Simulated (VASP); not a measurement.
The system is BeH2.

```
Be H
1.0
     3.79738    0.00000    0.00000
     0.00000    3.79738    0.00000
     0.00000    0.00000    2.55417
Be H
2 4
Direct
  0.00000 0.00000 0.00000
  0.50000 0.50000 0.50000
  0.30562 0.30562 0.00000
  0.19438 0.80562 0.50000
  0.69438 0.69438 0.00000
  0.80562 0.19438 0.50000
```

The cell was generated, and may not be a known phase.

* Program: VASP 6.6.1
* Task: relaxation of cell and atoms
* Functional: PBE
* Potentials or basis: VASP PAW PBE potentials, release 64 (Be, H)
* Cutoff: 600 eV
* k mesh: 3 × 3 × 5
* Occupations: gaussian, width 0.15 eV
* Spin: no spin polarisation

At the start: pressure -7.8 GPa; volume 6.14 Å³/atom.

Task: Where does the relaxation end?

Result: Over 7 steps the energy falls by 40.4 meV/atom and the volume is 5.64 Å³/atom (-8.1 %); space group P4_2/mnm (No. 136, to 0.1 Å) before and after.

The path:
```csv
step,energy change (eV),largest force (eV/Å),pressure (GPa),volume (Å³)
1,0.0000,0.1165,-7.75,36.83
2,-0.1316,0.0585,-4.47,35.26
3,-0.2151,0.0083,0.30,33.46
4,-0.2226,0.0069,2.71,32.70
5,-0.2227,0.0052,2.39,32.79
6,-0.2353,0.0262,1.59,33.16
7,-0.2427,0.0739,0.28,33.84
```

Final structure:
```
CELL_PARAMETERS angstrom
3.84626 0.00000 0.00000
0.00000 3.84626 0.00000
0.00000 0.00000 2.28761
ATOMIC_POSITIONS crystal
Be 0.00000 0.00000 0.00000
Be 0.50000 0.50000 0.50000
H 0.30277 0.30277 0.00000
H 0.19723 0.80277 0.50000
H 0.69723 0.69723 0.00000
H 0.80277 0.19723 0.50000
```

Caveat: the k points lie up to 0.55 Å⁻¹ apart in the final cell; the relaxation stopped at a loose force limit of 0.08 eV/Å, so its end isn't a converged minimum.

Time and hardware: the PBE cell relaxation behind this (6 atoms in its input) needed 26 s on one MPI rank of Intel Xeon (Emerald Rapids). Command: `mpirun -np 1 vasp_std > vasp.out`. The host was shared with other jobs.
